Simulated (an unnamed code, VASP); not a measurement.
# Two plane-wave programs on TiC

```
Ti C
1.0
     0.00000    2.16572    2.16572
     2.16572    0.00000    2.16572
     2.16572    2.16572    0.00000
Ti C
1 1
Cartesian
  0.0000 0.0000 0.0000
  2.1657 2.1657 2.1657
```

Alike in both runs: task relaxation of cell and atoms; functional HSE06; k mesh 6 × 6 × 6; occupations fermi-dirac, width 0.05 eV; no spin polarisation.

```csv
,VASP,unnamed code
version,VASP 6.6.1,unnamed code
potentials or method,"VASP PAW PBE potentials, release 64 (Ti_sv, C)",unnamed-code PAW
plane-wave cutoff (eV),600,420
valence electrons in the cell,16,16
```

```csv
,VASP,unnamed code,unnamed code less VASP
"gap on the k mesh at the Fermi level, each at its own relaxed structure (eV)",none,none,-
relaxed volume (Å³/atom),9.98,9.98,+0.003
relaxed length of the cell vector where the two differ most in proportion (Å),3.045,3.045,+0.0004
```

A gap of «none» marks a metal or a gap that the smearing closes.

The k mesh is coarse, so the values compare programs but aren't converged. Noted on the unnamed code's run: the plane-wave basis is chosen anew once the cell has moved, so the energies of steps on either side of that aren't comparable.

How long it took:

|  | VASP | unnamed code |
| --- | --- | --- |
| wall time | not given | 31 s |
| run on | 1 core | 2 threads |
| processor | Intel Xeon 6975P-C (Granite Rapids) | Arm Neoverse V1 |
| launch command | `mpirun -np 1 vasp_std > vasp.out` | `dft run input.yaml --threads 2 --pin off --max-ram 5632MiB --backend cpu --events-out ev --progress --plain --runs-dir out` |

Each run was timed once on a host shared with other jobs, which can slow it. The unnamed code's time covers its whole relaxation, of 4 steps. The unnamed code was a development build. These times show the scale of the cost.
